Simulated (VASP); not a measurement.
# NbTe4Mo (P-3m1) in VASP: single point with PBE

Aim: the single point of NbTe4Mo with PBE.

All numbers are computed with VASP 6.6.1; they aren't measurements. Logs are shortened: lines on timing, memory, paths and dates and some standing lists are left out, and cuts for length are marked.

### Step 1. The cell of the first run

It takes space group P-3m1 (No. 164, trigonal). The conventional cell has a = 3.592 Å, b = 3.592 Å, c = 15.122 Å, α = 90.00°, β = 90.00°, γ = 120.00°. Within 3.7 Å of Nb (site symmetry -3m) lie 6 Te at 2.80 Å and 6 Nb at 3.59 Å. Te (site symmetry 3m) has 3 Mo at 2.76 Å and 6 Te at 3.59 Å within 3.6 Å. Within 3.7 Å of Te (site symmetry 3m) lie 3 Nb at 2.80 Å and 6 Te at 3.59 Å. Within 3.6 Å of Mo (site symmetry -3m) lie 6 Te at 2.76 Å and 6 Mo at 3.59 Å.

### Step 2. Single point, PBE, collinear spin

Contents of INCAR:

```
SYSTEM = NbTe4Mo
ALGO = Normal
EDIFF = 1E-6
ENCUT = 500
GGA = PE
GGA_COMPAT = .False.
ISIF = 2
ISMEAR = 0
ISPIN = 2
LASPH = .True.
LCHARG = .True.
LELF = .True.
LMAXMIX = 4
LORBIT = 11
LREAL = .False.
LVHAR = .True.
LWAVE = .False.
MAGMOM = 1 0 0 0 0 1
NBANDS = 38
NELM = 200
PREC = Accurate
SIGMA = 0.1
```

Contents of KPOINTS:

```
k-points
0
Gamma
  6 6 1
  0 0 0
```

Contents of POSCAR:

```
NbTe4Mo
1.0
    3.5920834978      0.0000000000      0.0000000000
   -1.7960417489      3.1108355616      0.0000000000
    0.0000000000      0.0000000000     15.1219747220
Nb Te Mo
1 4 1
Direct
    0.0000000000      0.0000000000      0.0000000000
    0.6666666667      0.3333333333      0.3796291888
    0.6666666667      0.3333333333      0.8753055135
    0.3333333333      0.6666666667      0.1246944865
    0.3333333333      0.6666666667      0.6203708112
    0.0000000000      0.0000000000      0.5000000000
```

Potentials or basis: VASP PAW PBE potentials, release 64 (Nb_sv, Te, Mo_sv).

Command:

```console
cat potpaw_PBE.64/Nb_sv/POTCAR potpaw_PBE.64/Te/POTCAR potpaw_PBE.64/Mo_sv/POTCAR > POTCAR
mpirun -np 1 vasp_std > vasp.out
```

OUTCAR:

```text
SYSTEM = NbTe4Mo
   EDIFF = 1E-6
   ENCUT = 500
   GGA = PE
   ISIF = 2
   ISMEAR = 0
   ISPIN = 2
   LASPH = .True.
   LORBIT = 11
   LREAL = .False.
   NELM = 200
   PREC = Accurate

 ion  position               nearest neighbor table
   1  0.000  0.000  0.000-   3 2.80   4 2.80   4 2.80   3 2.80   3 2.80   4 2.80
   2  0.667  0.333  0.380-   6 2.76   6 2.76   6 2.76
   3  0.667  0.333  0.875-   1 2.80   1 2.80   1 2.80
   4  0.333  0.667  0.125-   1 2.80   1 2.80   1 2.80
   5  0.333  0.667  0.620-   6 2.76   6 2.76   6 2.76
   6  0.000  0.000  0.500-   2 2.76   5 2.76   5 2.76   2 2.76   2 2.76   5 2.76

  LATTYP: Found a hexagonal cell.
 ALAT       =     3.5920834978
 C/A-ratio  =     4.2098060168

  Lattice vectors:

 A1 = (   3.5920834978,   0.0000000000,   0.0000000000)
 A2 = (  -1.7960417489,   3.1108355616,   0.0000000000)
 A3 = (   0.0000000000,   0.0000000000,  15.1219747220)

Analysis of symmetry for initial positions (statically):
=====================================================================
 Subroutine PRICEL returns:
 Original cell was already a primitive cell.

 Routine SETGRP: Setting up the symmetry group for a
 hexagonal supercell.

 Subroutine GETGRP returns: Found 12 space group operations
 (whereof 12 operations were pure point group operations)
 out of a pool of 24 trial point group operations.

The static configuration has the point symmetry D_3d.

Analysis of symmetry for dynamics (positions and initial velocities):
=====================================================================
 Subroutine PRICEL returns:
 Original cell was already a primitive cell.

 Routine SETGRP: Setting up the symmetry group for a
 hexagonal supercell.

 Subroutine GETGRP returns: Found 12 space group operations
 (whereof 12 operations were pure point group operations)
 out of a pool of 24 trial point group operations.

The dynamic configuration has the point symmetry D_3d.

Analysis of structural, dynamic, and magnetic symmetry:
=====================================================================
 Subroutine PRICEL returns:
 Original cell was already a primitive cell.

 Routine SETGRP: Setting up the symmetry group for a
 hexagonal supercell.

 Subroutine GETGRP returns: Found 12 space group operations
 (whereof 12 operations were pure point group operations)
 out of a pool of 24 trial point group operations.

The overall configuration has the point symmetry D_3d.

 Subroutine INISYM returns: Found 12 space group operations
[... 122 lines left out ...]
 maximum number of plane-waves:      4363
 NGX is ok and might be reduce to    28

 number of electron      51.0000003 magnetization       0.0035474

 Free energy of the ion-electron system (eV)
  ---------------------------------------------------
  ext. energy  EPLUGINS =         0.00000000
  ---------------------------------------------------
  free energy    TOTEN  =       -35.26699206 eV

  energy without entropy =      -35.23876796  energy(sigma->0) =      -35.25288001

 E-fermi :   7.3060     XC(G=0):  -9.7753

 val. band max:        7.0284383610   @ k =   0.0000   0.0000   0.0000
 cond. band min:       7.3135609761   @ k =   0.1667   0.1667   0.0000
 fundamental gap:      0.2851226150
 Fermi energy:         7.3060232175

 spin component 1

 k-point     1 :       0.0000    0.0000    0.0000
  band No.  band energies     occupation
      1     -54.2256      1.00000
      2     -48.0627      1.00000
      3     -28.3015      1.00000
      4     -28.3015      1.00000
      5     -28.2859      1.00000
      6     -24.1022      1.00000
[... 269 lines left out ...]
     36      12.7371      0.00000
     37      13.0123      0.00000
 Fermi energy:         7.3060232175

 spin component 2

 k-point     1 :       0.0000    0.0000    0.0000
  band No.  band energies     occupation
      1     -54.2254      1.00000
      2     -48.0612      1.00000
      3     -28.3013      1.00000
      4     -28.3013      1.00000
      5     -28.2858      1.00000
      6     -24.1005      1.00000
[... 269 lines left out ...]
     36      12.7376      0.00000
     37      13.0121      0.00000
 [bands above 37 left out]

------------------------ aborting loop because EDIFF is reached ----------------------------------------

  FORCE on cell =-STRESS in cart. coord.  units (eV):
  Direction    XX          YY          ZZ          XY          YZ          ZX
  --------------------------------------------------------------------------------------
  -------------------------------------------------------------------------------------
  Total        0.0760360      0.0760360      0.2668712      0.0000000      0.0000000      0.0000000
  in kB        0.7209379      0.7209379      2.5303478      0.0000000      0.0000000      0.0000000
  external PRESSURE =       1.3240746 kB  Pullay stress =       0.0000000 kB

 VOLUME and BASIS-vectors are now :
 -----------------------------------------------------------------------------
  energy-cutoff  :      500.00
  volume of cell :      168.98
      direct lattice vectors                 reciprocal lattice vectors
     3.592083498  0.000000000  0.000000000     0.278389965  0.160728521  0.000000000
    -1.796041749  3.110835562  0.000000000     0.000000000  0.321457043  0.000000000
     0.000000000  0.000000000 15.121974722     0.000000000  0.000000000  0.066128929

 POSITION                                       TOTAL-FORCE (eV/Angst)
 -----------------------------------------------------------------------------------
      0.00000      0.00000      0.00000        -0.000000      0.000000      0.000000
      1.79604      1.03695      5.74074        -0.000000     -0.000000     -0.035695
      1.79604      1.03695     13.23635         0.000000      0.000000     -0.011471
     -0.00000      2.07389      1.88563        -0.000000     -0.000000      0.011471
     -0.00000      2.07389      9.38123         0.000000      0.000000      0.035695
      0.00000      0.00000      7.56099        -0.000000      0.000000      0.000000
 -----------------------------------------------------------------------------------
    total drift:                               -0.000000     -0.000000      0.000000

  FREE ENERGIE OF THE ION-ELECTRON SYSTEM (eV)
  ---------------------------------------------------
  free  energy   TOTEN  =       -35.2669920588 eV

  energy  without entropy=      -35.2387679576  energy(sigma->0) =      -35.25288001

 total charge

# of ion       s       p       d       tot
------------------------------------------
    1        2.145   6.001   2.444  10.590
    2        1.389   1.941   0.057   3.388
    3        1.385   1.981   0.053   3.419
    4        1.385   1.981   0.053   3.419
    5        1.389   1.941   0.057   3.388
    6        2.250   6.135   3.907  12.292
--------------------------------------------------
tot          9.945  19.979   6.571  36.495

 magnetization (x)

# of ion       s       p       d       tot
------------------------------------------
    1        0.000   0.000   0.002   0.002
    2        0.000  -0.000   0.000  -0.000
    3       -0.000  -0.000   0.000  -0.000
    4       -0.000  -0.000   0.000  -0.000
    5        0.000  -0.000   0.000  -0.000
    6        0.000   0.000   0.000   0.000
--------------------------------------------------
tot          0.000  -0.000   0.003   0.003
```

OSZICAR:

```text
N       E                     dE             d eps       ncg     rms          rms(c)
DAV:   1     0.376375361402E+03    0.37638E+03   -0.23501E+04  1176   0.114E+03
DAV:   2    -0.117744251856E+02   -0.38815E+03   -0.37283E+03  1454   0.321E+02
DAV:   3    -0.351686442761E+02   -0.23394E+02   -0.22867E+02  1538   0.705E+01
DAV:   4    -0.365098914706E+02   -0.13412E+01   -0.13320E+01  1738   0.161E+01
[... 17 lines left out ...]
DAV:  22    -0.352669827225E+02   -0.28711E-04   -0.21386E-04  1382   0.474E-02    0.839E-03
DAV:  23    -0.352669905096E+02   -0.77871E-05   -0.71339E-05  1636   0.268E-02    0.903E-03
DAV:  24    -0.352669916180E+02   -0.11084E-05   -0.49322E-06  1176   0.792E-03    0.606E-03
DAV:  25    -0.352669920588E+02   -0.44081E-06   -0.22355E-06   920   0.466E-03
   1 F= -.35266992E+02 E0= -.35252880E+02  d E =-.282241E-01  mag=    -0.0008
```

Run time: 4.8 min. Hardware: 1 thread of Intel Xeon 8481C, shared host; peak memory 0.38 GiB.

Results:

```
Free energy                                           : -35.2670 eV
Pressure                                              : 0.1 GPa
Largest force                                         : 0.036 eV/Å
Net moment                                            : 0.00 μB per cell
Valence electrons inside the program's atomic spheres : Nb 10.59; Te 3.39, 3.42 (each value once); Mo 12.29
```

Forces on the atoms (eV/Å):
```
Nb   0.000  0.000  0.000
Te   0.000  0.000 -0.036
Te   0.000  0.000 -0.011
Te   0.000  0.000  0.011
Te   0.000  0.000  0.036
Mo   0.000  0.000  0.000
```

Caveat: the k points lie up to 0.42 Å⁻¹ apart; spin-orbit coupling is left out, which moves the levels of the heavy elements; this functional lacks dispersion, which binds layers or chains, so the pressure and a relaxed spacing across them are unreliable.
